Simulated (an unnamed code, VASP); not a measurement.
## TaP3 in VASP and in the unnamed code

```
Ta P
1.0
     5.68524    0.00000    0.00000
    -2.84262    4.92357    0.00000
     0.00000    0.00000    5.13603
Ta P
2 6
Direct
  0.00000 0.00000 0.00000
  0.00000 0.00000 0.50000
  0.31150 0.31150 0.25000
  0.00000 0.31150 0.75000
  0.68850 0.00000 0.25000
  0.68850 0.68850 0.75000
  0.00000 0.68850 0.25000
  0.31150 0.00000 0.75000
```

Alike in both runs: task single point; functional PBE; k mesh 6 × 6 × 4; occupations gaussian, width 0.1 eV; no spin polarisation.

|  | VASP | unnamed code |
| --- | --- | --- |
| version | VASP 6.6.1 | unnamed code |
| potentials or method | VASP PAW PBE potentials, release 64 (Ta_pv, P) | scalar-relativistic, plane waves, PAW |
| plane-wave cutoff (eV) | 520 | 420 |
| valence electrons in the cell | 52 | 56 |

The unnamed code gave:

| Item | Value |
| --- | --- |
| gap on the k mesh at the Fermi level (eV) | none |
| rms of the force components (eV/Å) | 4.040 |

Problem. Estimate VASP's values.

Solution. gap on the k mesh at the Fermi level (eV): none; rms of the force components (eV/Å): 4.058.

Atom by atom the forces differ by 0.017 eV/Å (rms over components). A gap of «none» marks a metal or a gap that the smearing closes. VASP's potentials hold 52 valence electrons a cell and the unnamed code's 56, so a difference there can come from the potentials and not from the codes.

Neither program's run includes spin-orbit coupling.

Time and hardware:

- unnamed code: 8.9 s of wall time on 1 thread of an Arm Neoverse V1, started by `dft run input.yaml --threads 1 --pin off --max-ram 2560MiB --backend cpu --events-out ev --progress --plain --runs-dir out`.

Each run was timed once on a shared host, so it is rough. A time includes anything else that the run computed. The unnamed code was a development build. These times show the scale of the cost.
